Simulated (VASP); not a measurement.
C3ClH3, 7 atoms in the cell. The cell holds a molecule in a box, 7 atoms: a = 14.544 Å, b = 15.044 Å, c = 15.544 Å, α = 90.00°, β = 90.00°, γ = 90.00°. 

```yaml
Program: VASP 6.6.1
Task: single point
Functional: revPBE
Dispersion: D3(BJ)
Potentials_or_basis: VASP PAW PBE potentials, release 64 (C, Cl, H)
Cutoff: 520 eV
k_mesh: 1 × 1 × 1
Occupations: gaussian, width 0.005 eV
Spin: no spin polarisation
Dipole_correction: no
Further_INCAR_settings: ALGO = Normal; EDIFF = 1e-06; NBANDS = 20; NELMDL = -8
```

Potentials or basis: VASP PAW PBE potentials, release 64 (C, Cl, H).

Run with:

```sh
$ cat potpaw_PBE.64/C/POTCAR potpaw_PBE.64/Cl/POTCAR potpaw_PBE.64/H/POTCAR > POTCAR
$ mpirun -np 1 vasp_gam > vasp.out
```

Hardware: 1 thread of Intel Xeon 8481C, on a shared host.

Q: How long does it take, and how much memory?

A: It took 3.8 min on 1 thread of Intel Xeon 8481C (shared host), peak memory 2.1 GiB. Counts: scf iterations 29, k points 1.
